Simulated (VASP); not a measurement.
# KCl (Fm-3m) in VASP: vibrations by perturbation theory with PBEsol

Aim: the vibrations by perturbation theory of KCl with PBEsol.

Program: VASP 6.6.1. These are calculated values, not measurements. Logs are shortened: lines on timing, memory, paths and dates and some standing lists are left out, and cuts for length are marked.

### Step 1. The cell of the first run

The structure is cubic, space group Fm-3m (No. 225). Conventional cell: a = 6.243 Å, b = 6.243 Å, c = 6.243 Å, α = 90.00°, β = 90.00°, γ = 90.00°. Within 4.1 Å of K (site symmetry m-3m) lie 6 Cl at 3.12 Å. Cl (site symmetry m-3m) has 6 K at 3.12 Å within 4.1 Å.

### Step 2. Vibrations by perturbation theory, PBEsol

INCAR reads:

```
SYSTEM = KCl
  ALGO = Normal
  EDIFF = 1E-8
  ENCUT = 520
  GGA = PS
  IBRION = 8
  ISIF = 2
  ISMEAR = 0
  LASPH = .True.
  LCHARG = .True.
  LREAL = .False.
  LWAVE = .False.
  NBANDS = 15
  NELM = 80
  NSW = 1
  PREC = Accurate
  SIGMA = 0.01
```

KPOINTS reads:

```
k-points
0
Gamma
  8 8 8
  0 0 0
```

POSCAR reads:

```
KCl
1.0
    0.0000000000      3.1212768053      3.1212768053
    3.1212768053      0.0000000000      3.1212768053
    3.1212768053      3.1212768053      0.0000000000
K Cl
1 1
Direct
    0.0000000000      0.0000000000      0.0000000000
    0.5000000000      0.5000000000      0.5000000000
```

Potentials or basis: VASP PAW PBE potentials, release 64 (K_sv, Cl).

Started as:

```console
$ cat potpaw_PBE.64/K_sv/POTCAR potpaw_PBE.64/Cl/POTCAR > POTCAR
$ mpirun -np 1 vasp_std > vasp.out
```

OUTCAR:

```text
SYSTEM = KCl
   EDIFF = 1E-8
   ENCUT = 520
   GGA = PS
   IBRION = 8
   ISIF = 2
   ISMEAR = 0
   LASPH = .True.
   LREAL = .False.
   NELM = 80
   NSW = 1
   PREC = Accurate

 ion  position               nearest neighbor table
   1  0.000  0.000  0.000-   2 3.12   2 3.12   2 3.12   2 3.12   2 3.12   2 3.12
   2  0.500  0.500  0.500-   1 3.12   1 3.12   1 3.12   1 3.12   1 3.12   1 3.12

  LATTYP: Found a face centered cubic cell.
 ALAT       =     6.2425536106

  Lattice vectors:

 A1 = (   0.0000000000,   3.1212768053,   3.1212768053)
 A2 = (   3.1212768053,   0.0000000000,   3.1212768053)
 A3 = (   3.1212768053,   3.1212768053,   0.0000000000)

Analysis of symmetry for initial positions (statically):
=====================================================================
 Subroutine PRICEL returns:
 Original cell was already a primitive cell.

 Routine SETGRP: Setting up the symmetry group for a
 face centered cubic supercell.

 Subroutine GETGRP returns: Found 48 space group operations
 (whereof 48 operations were pure point group operations)
 out of a pool of 48 trial point group operations.

The static configuration has the point symmetry O_h .

Analysis of symmetry for dynamics (positions and initial velocities):
=====================================================================
 Subroutine PRICEL returns:
 Original cell was already a primitive cell.

 Routine SETGRP: Setting up the symmetry group for a
 face centered cubic supercell.

 Subroutine GETGRP returns: Found 48 space group operations
 (whereof 48 operations were pure point group operations)
 out of a pool of 48 trial point group operations.

The dynamic configuration has the point symmetry O_h .

 Subroutine INISYM returns: Found 48 space group operations
 (whereof 48 operations are pure point group operations),
 and found     1 'primitive' translations
[... 594 lines left out ...]
  in kB        0.5832242      0.5832242      0.5832242      0.0000000      0.0000000     -0.0000000
  external PRESSURE =       0.5832242 kB  Pullay stress =       0.0000000 kB

 VOLUME and BASIS-vectors are now :
 -----------------------------------------------------------------------------
  energy-cutoff  :      520.00
  volume of cell :       60.82
      direct lattice vectors                 reciprocal lattice vectors
     0.000000000  3.121276805  3.121276805    -0.160190855  0.160190855  0.160190855
     3.121276805  0.000000000  3.121276805     0.160190855 -0.160190855  0.160190855
     3.121276805  3.121276805  0.000000000     0.160190855  0.160190855 -0.160190855

 POSITION                                       TOTAL-FORCE (eV/Angst)
 -----------------------------------------------------------------------------------
      0.00000      0.00000      0.00000        -0.000000     -0.000000     -0.000000
      3.12128      3.12128      3.12128         0.000000      0.000000      0.000000
 -----------------------------------------------------------------------------------
    total drift:                                0.000000      0.000000      0.000000

  FREE ENERGIE OF THE ION-ELECTRON SYSTEM (eV)
  ---------------------------------------------------
  free  energy   TOTEN  =        -7.0231731567 eV

  energy  without entropy=       -7.0231731567  energy(sigma->0) =       -7.02317316

[... ionic steps 2 to 3 ...]

--------------------------------------- Ionic step        4  -------------------------------------------

------------------------ aborting loop because EDIFF is reached ----------------------------------------

[... ionic steps 5 to 6 ...]

--------------------------------------- Ionic step        7  -------------------------------------------

 Free energy of the ion-electron system (eV)
  ---------------------------------------------------
  ---------------------------------------------------
  free energy    TOTEN  =        -0.19807180 eV

  energy without entropy =       -0.19807180

------------------------ aborting loop because EDIFF is reached ----------------------------------------

 INTERNAL STRAIN TENSOR  FOR ION    2  DIRECTION 1   (eV/Angst):
 -----------------------------------------------------------------------------
     0.00833 -0.00000  0.00000
     0.00000 -0.00261 -0.00000
     0.00000 -0.00000 -0.00261

 INTERNAL STRAIN TENSOR FOR ION    2 for displacements in x,y,z  (eV/Angst):
          X           Y           Z          XY          YZ          ZX
  --------------------------------------------------------------------------------
  x     0.00000     0.00000     0.00000     0.00000     0.00000     0.00000
  y     0.00000     0.00000     0.00000     0.00000     0.00000     0.00000
  z     0.00000     0.00000     0.00000     0.00000     0.00000     0.00000

 SECOND DERIVATIVES (NOT SYMMETRIZED)
 ------------------------------------
               1X          1Y          1Z          2X          2Y          2Z
  1X    -1.344366    0.000000    0.000000    1.344366    0.000000    0.000000
  1Y     0.000000   -1.344366    0.000000    0.000000    1.344366    0.000000
  1Z     0.000000    0.000000   -1.344366    0.000000    0.000000    1.344366
  2X     1.347763    0.000000    0.000000   -1.347763    0.000000    0.000000
  2Y     0.000000    1.347763    0.000000    0.000000   -1.347763    0.000000
  2Z     0.000000    0.000000    1.347763    0.000000    0.000000   -1.347763

 Eigenvectors and eigenvalues of the dynamical matrix
 ----------------------------------------------------

   1 f  =    4.206492 THz    26.430171 2PiTHz  140.313484 cm-1    17.396647 meV
             X         Y         Z           dx          dy          dz
      0.000000  0.000000  0.000000     0.000000    0.689147    0.000000
      3.121277  3.121277  3.121277     0.000000   -0.724621    0.000000
[... 21 lines left out ...]
   6 f/i=    0.002651 THz     0.016657 2PiTHz    0.088430 cm-1     0.010964 meV
             X         Y         Z           dx          dy          dz
      0.000000  0.000000  0.000000     0.000000    0.000000    0.724621
      3.121277  3.121277  3.121277     0.000000    0.000000    0.689147

--------------------------------------------------------------------------------------------------------

 ELASTIC MODULI CONTR FROM IONIC RELAXATION (kBar)
 Direction    XX          YY          ZZ          XY          YZ          ZX
 --------------------------------------------------------------------------------
 XX           0.0000      0.0000      0.0000      0.0000      0.0000      0.0000
 YY           0.0000      0.0000      0.0000      0.0000      0.0000      0.0000
 ZZ           0.0000      0.0000      0.0000      0.0000      0.0000      0.0000
 XY           0.0000      0.0000      0.0000      0.0000      0.0000      0.0000
 YZ           0.0000      0.0000      0.0000      0.0000      0.0000      0.0000
 ZX           0.0000      0.0000      0.0000      0.0000      0.0000      0.0000
 --------------------------------------------------------------------------------
```

OSZICAR:

```text
N       E                     dE             d eps       ncg     rms          rms(c)
DAV:   1     0.994026122753E+02    0.99403E+02   -0.71460E+03   870   0.960E+02
DAV:   2    -0.153346877276E+01   -0.10094E+03   -0.94112E+02  1175   0.237E+02
DAV:   3    -0.704421894126E+01   -0.55108E+01   -0.54873E+01  1213   0.496E+01
DAV:   4    -0.726561984373E+01   -0.22140E+00   -0.22136E+00  1306   0.861E+00
[... 44 lines left out ...]
RMM:   9    -0.198072607384E+00   -0.15961E-05   -0.56217E-06  4082   0.485E-04    0.142E-04
RMM:  10    -0.198071996974E+00    0.61041E-06    0.77743E-06  3932   0.223E-04    0.404E-05
RMM:  11    -0.198071831490E+00    0.16548E-06   -0.19935E-06  4163   0.105E-04    0.121E-05
RMM:  12    -0.198071807378E+00    0.24112E-07   -0.49325E-08  4213   0.470E-05    0.922E-06
RMM:  13    -0.198071803476E+00    0.39020E-08   -0.56972E-08  4066   0.236E-05    0.339E-06
 Linear response finished
```

Run time: 3.5 min. Hardware: 1 thread of Intel Xeon Platinum 8259CL at 2.50GHz (Skylake/Cascade Lake), shared host; peak memory 0.31 GiB.

Results:

```
Highest phonon frequency at Γ, LO-TO splitting left out : 140 cm⁻¹
```

Phonon frequencies in cm⁻¹ (negative: imaginary):
| q point | frequencies |
| --- | --- |
| (0.000, 0.000, 0.000) | 0 0 0 140 140 140 |

Caveat: the PAW data sets were made with another functional, which shifts forces and pressure a little.
